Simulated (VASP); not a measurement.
Here is a VASP 6.6.1 calculation.

File INCAR:

```
SYSTEM = H17C36
  ALGO = Normal
  EDIFF = 1E-7
  ENCUT = 520
  GGA = PS
  ISIF = 2
  ISMEAR = 0
  ISPIN = 2
  LASPH = .True.
  LCHARG = .False.
  LORBIT = 11
  LREAL = Auto
  LUSENCCL = .False.
  LWAVE = .False.
  MAGMOM = 0 0 0 0 0 0 0 0 0 0 0 0 0 0 0 0 0 0 0 0 0 0 0 0 0 0 0 0 0 0 0 0 0 0 0 0 0 0 0 0 0 0 0 0 0 0.3 0 0 0 0 0 0 0
  NBANDS = 116
  NELM = 150
  PREC = Accurate
  SIGMA = 0.02
```

The input KPOINTS:

```
k-points
0
Gamma
  2 2 1
  0 0 0
```

File POSCAR:

```
H17C36
1.0
    7.5731140000      0.0000000000      0.0000000000
    3.7865570000      6.5585090000      0.0000000000
    0.0000000000      0.0000000000     17.7764260000
H C
17 36
Direct
    0.1111111721      0.1111110772      0.0562542774
    0.4444444614      0.1111110772      0.0562542774
    0.7777777507      0.1111110772      0.0562542774
    0.1111110586      0.4444444614      0.0562542774
    0.4444443479      0.4444444614      0.0562542774
    0.7777777693      0.4444444614      0.0562542774
    0.1111110772      0.7777778455      0.0562542774
    0.4444443665      0.7777778455      0.0562542774
    0.7777777879      0.7777778455      0.0562542774
    0.6658126438      0.0012161301      0.3244380507
   -0.0000706938      0.3315810042      0.3245748049
    0.3338341481      0.3337327127      0.3240396017
    0.6656403767      0.3335091863      0.3239786783
   -0.0008206834      0.6650699115      0.3244395133
    0.3346046586      0.6637770871      0.3243855092
    0.6675228539      0.6654024566      0.3241505351
    0.9673561283      0.6500860180      0.4106536376
    0.1111111721      0.1111110772      0.1181339826
    0.4444444614      0.1111110772      0.1181339826
    0.7777777507      0.1111110772      0.1181339826
    0.1111110586      0.4444444614      0.1181339826
    0.4444443479      0.4444444614      0.1181339826
    0.7777777693      0.4444444614      0.1181339826
    0.1111110772      0.7777778455      0.1181339826
    0.4444443665      0.7777778455      0.1181339826
    0.7777777879      0.7777778455      0.1181339826
   -0.1111110772      0.2222221545      0.1471209680
    0.2222222121      0.2222221545      0.1471209680
    0.5555556335      0.2222221545      0.1471209680
   -0.1111110586      0.5555555386      0.1471209680
    0.2222222307      0.5555555386      0.1471209680
    0.5555555200      0.5555555386      0.1471209680
   -0.1111111721      0.8888889228      0.1471209680
    0.2222221172      0.8888889228      0.1471209680
    0.5555555386      0.8888889228      0.1471209680
   -0.1109472802      0.2216072281      0.2348554766
    0.2224406428      0.2215328210      0.2349143185
    0.5554907330      0.2221393612      0.2340990253
   -0.1111672478      0.5551534655      0.2340868744
    0.2222935743      0.5553272855      0.2341304714
    0.5554848625      0.5554256310      0.2340878870
   -0.1108454710      0.8890975068      0.2352650640
    0.2218976320      0.8894169391      0.2361079218
    0.5549482963      0.8890618279      0.2349772108
   -0.0004119101      0.0004049701      0.2556188179
    0.3332100426      0.0003624299      0.2558789939
    0.6660484158      0.0007942354      0.2619808391
    0.0000452449      0.3328790126      0.2618807065
    0.3336894219      0.3331522454      0.2615604509
    0.6661742793      0.3332217734      0.2615158413
    0.0003100541      0.6658481371      0.2608081062
    0.3337611965      0.6655957932      0.2619748199
    0.6666715468      0.6660914851      0.2616181678
```

Potentials or basis: VASP PAW PBE potentials, release 64 (H, C).

Launch:

```bash
$ cat potpaw_PBE.64/H/POTCAR potpaw_PBE.64/C/POTCAR > POTCAR
$ mpirun -np 1 vasp_std > vasp.out
```

Task: What does it give for the band gap on the k mesh?

Result: 0.14 eV (least direct gap 0.25 eV).

Task: Estimate the net moment.

Result: 1.00 μB per cell.

Forces in eV/Å, atoms in the order of the input:
```
H    0.004 -0.013 -0.264
H   -0.009  0.000 -0.334
H    0.006 -0.025 -0.270
H    0.004 -0.017 -0.355
H    0.002 -0.012 -0.355
H   -0.011 -0.033 -0.353
H    0.013  0.021 -0.253
H   -0.032  0.031 -0.309
H    0.045  0.026 -0.312
H    0.035 -0.075 -0.030
H    0.042  0.135 -0.142
H   -0.019  0.030  0.000
H    0.012  0.007 -0.001
H   -0.164  0.042  0.404
H   -0.014  0.013 -0.012
H    0.046 -0.008 -0.003
H    0.196  0.143 -0.188
C    0.014  0.026  1.523
C   -0.001 -0.012  1.373
C   -0.004  0.071  1.457
C   -0.010  0.068  1.324
C    0.007 -0.001  1.261
C   -0.004  0.144  1.336
C   -0.063 -0.069  1.558
C    0.148 -0.079  1.512
C   -0.113 -0.150  1.517
C   -0.042 -0.047 -1.433
C    0.041  0.100 -1.174
C   -0.029  0.027 -0.880
C   -0.088 -0.099 -0.987
C    0.058 -0.118 -0.947
C   -0.033 -0.039 -0.885
C    0.223  0.000 -1.539
C   -0.119  0.072 -1.698
C    0.065 -0.019 -1.183
C    0.004 -0.052  0.430
C   -0.022  0.021  0.022
C   -0.006 -0.031 -0.057
C    0.052  0.093 -0.099
C   -0.107  0.073 -0.066
C    0.048  0.049 -0.052
C    0.228 -0.100  1.024
C   -0.092  0.071  0.775
C    0.015 -0.064 -0.020
C   -0.249 -0.065 -1.303
C    0.156 -0.029 -0.284
C   -0.101  0.113  0.067
C    0.077  0.009  0.238
C    0.036 -0.013  0.105
C   -0.097  0.033  0.064
C   -0.142 -0.120 -0.435
C    0.006 -0.121  0.101
C   -0.012 -0.007  0.135
```

Caveat: the k points lie up to 0.48 Å⁻¹ apart; there is no dipole correction, which matters where the two faces differ; the PAW data sets were made with another functional, which shifts forces and pressure a little.

Time and hardware: the PBEsol single point behind this (53 atoms in its input) took 8 min of wall time on one NVIDIA H100 GPU, with one MPI rank of AMD EPYC 7R13 (Zen 3). The host and GPU were shared with other jobs, which can slow a run.
